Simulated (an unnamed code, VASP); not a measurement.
# Two plane-wave programs on SiPtPb3

```
CELL_PARAMETERS angstrom
5.39721 0.00000 0.00000
0.00000 5.39721 0.00000
0.00000 0.00000 5.39721
ATOMIC_POSITIONS crystal
Si 0.00000 0.00000 0.00000
Pt 0.50000 0.50000 0.50000
Pb 0.00000 0.50000 0.50000
Pb 0.50000 0.00000 0.50000
Pb 0.50000 0.50000 0.00000
```

Alike in both runs: functional PBE; k mesh 4 × 4 × 4; occupations gaussian, width 0.1 eV; no spin polarisation.

The unnamed code relaxed the structure, and its values are those at the end. VASP's run is a single point on that final structure, the one shown.

|  | VASP | unnamed code |
| --- | --- | --- |
| version | VASP 6.6.1 | unnamed code |
| potentials or method | VASP PAW PBE potentials, release 64 (Si, Pt, Pb_d) | scalar-relativistic, plane waves, PAW |
| plane-wave cutoff (eV) | 500 | 420 |
| valence electrons in the cell | 56 | 64 |

The unnamed code gave:

- gap on the k mesh at the Fermi level (eV): none
- pressure (GPa): 0.2

Question: Estimate VASP's values.

Answer: gap on the k mesh at the Fermi level (eV): none; pressure (GPa): 0.1.

A gap of «none» marks a metal or a gap that the smearing closes. VASP's potentials hold 56 valence electrons a cell and the unnamed code's 64, so a difference there can come from the potentials and not from the codes.

Spin-orbit coupling is off throughout.

How long it took:

|  | unnamed code | VASP |
| --- | --- | --- |
| wall time | 25 s | not given |
| run on | 1 thread | 1 core |
| processor | Arm Neoverse V2 | Intel Xeon 6975P-C (Granite Rapids) |
| launch command | `dft run input.yaml --threads 1 --pin off --max-ram 2560MiB --backend cpu --events-out ev --progress --plain --runs-dir out` | `mpirun -np 1 vasp_std > vasp.out` |

Each time is that of a single run on a host shared with other jobs, which can slow it. The unnamed code's time covers its whole relaxation, of 6 steps. The unnamed code was a development build. These times show the scale of the cost.
